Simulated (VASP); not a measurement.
A run of VASP 6.6.1 is set up as follows.

File INCAR:

```
PREC     = Accurate       # precision mode
ENCUT    = 520            # plane-wave cutoff, eV
EDIFF    = 1E-6           # SCF threshold, eV
ISMEAR   = 1              # smearing method
SIGMA    = 0.15           # smearing width, eV
LREAL    = F              # projectors in reciprocal space
LASPH    = T              # aspherical terms in the spheres
NELM     = 100            # most SCF steps
ALGO     = Normal         # electronic algorithm
ISIF     = 2              # what is computed and relaxed
LWAVE    = F              # write WAVECAR
LCHARG   = T              # write CHGCAR
GGA      = PE             # functional
LELF     = T              # ELF
LVHAR    = T            
NBANDS   = 30             # bands
```

Contents of KPOINTS:

```
regular mesh
0
Gamma
  3 3 5
```

The input POSCAR:

```
LiH3O2
1.0
    3.5928860000      4.1766250000      0.0783950000
    3.5934080000     -4.1770910000     -0.0485300000
    1.0523560000     -0.0459200000     -2.9528200000
Li O H
2 4 6
Direct
    0.3581027096      0.6918100060      0.5169725626
    0.6717733174      0.3347779514      0.5251799619
    0.2963948884      0.2690550879      0.5938962192
    0.6969150071      0.7342917833      0.3633284358
    0.2114030859      0.8022668228      0.9933338084
    0.7886949102      0.2064196062      0.9955226509
    0.2925099933      0.3086494084      0.2207291894
    0.7658868270      0.7489146758      0.6189093370
    0.2697978422      0.9856844259      0.8304849387
    0.0214255643      0.8007265401      0.0843842151
    0.7309085304     -0.0047978724      0.1209492671
    0.9784496191      0.2264102930      0.8589883116
```

Potentials or basis: VASP PAW PBE potentials, release 64 (Li_sv, O, H).

Launch:

```bash
$ cat potpaw_PBE.64/Li_sv/POTCAR potpaw_PBE.64/O/POTCAR potpaw_PBE.64/H/POTCAR > POTCAR
$ mpirun -np 1 vasp_std > vasp.out
```

Q: What does it give for the band gap on the k mesh?

A: 4.20 eV (least direct gap 4.30 eV).

Q: Predict the largest force.

A: 4.212 eV/Å.

Forces in eV/Å, atoms in the order of the input:
```
Li  -1.074  0.237  0.253
Li  -0.392 -0.871  0.976
O   -0.473 -1.033  3.775
O    0.201  0.663  0.697
O   -1.560 -0.313 -1.356
O   -0.102  1.550 -0.394
H    0.793  0.664 -4.083
H    0.259 -0.062 -0.530
H    1.250 -1.010  0.937
H    0.087  1.190 -0.060
H    1.092 -0.535 -0.127
H   -0.082 -0.481 -0.087
```

Caveat: the k points lie up to 0.43 Å⁻¹ apart; forces of over 1 eV/Å act on the atoms, so gaps and moduli don't describe the material at rest. A k mesh can miss the band edges.

Cost: the PBE single point behind this (12 atoms in its input) took 77 s on one MPI rank of Intel Xeon Platinum 8259CL (Skylake/Cascade Lake). The host was shared, so the time is rough.
